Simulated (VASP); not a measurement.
A run of VASP 6.6.1:

INCAR

```
SYSTEM = CsI
PREC = Accurate
ENCUT = 500
EDIFF = 1E-6
ISMEAR = 0
SIGMA = 0.05
LREAL = .FALSE.
LASPH = .TRUE.
NELM = 120
ALGO = Normal
ISIF = 2
LWAVE = .FALSE.
LCHARG = .FALSE.
GGA = CA
NBANDS = 15
GGA_COMPAT = .FALSE.
```

KPOINTS

```
Automatic mesh
0
G
  6 6 6
  0 0 0
```

POSCAR

```
CsI
1.0
    0.0000000000      3.9050812520      3.9050812520
    3.9050812520      0.0000000000      3.9050812520
    3.9050812520      3.9050812520      0.0000000000
Cs I
1 1
Direct
    0.0000000000      0.0000000000      0.0000000000
    0.5000000000      0.5000000000      0.5000000000
```

Potentials or basis: VASP PAW LDA potentials, release 64 (Cs_sv, I).

Run with:

```console
$ cat potpaw_LDA.64/Cs_sv/POTCAR potpaw_LDA.64/I/POTCAR > POTCAR
$ mpirun -np 1 vasp_std > vasp.out
```

Hardware: 1 thread of AMD EPYC 7R43 64-Core Processor (Zen 3), with other jobs on the host.

Question: How long does it take, and how much memory?

Answer: Wall time 27 s on 1 thread of AMD EPYC 7R43 64-Core Processor (Zen 3), with other jobs on the host, peak memory 0.16 GiB. Counts: scf iterations 12, k points 16.
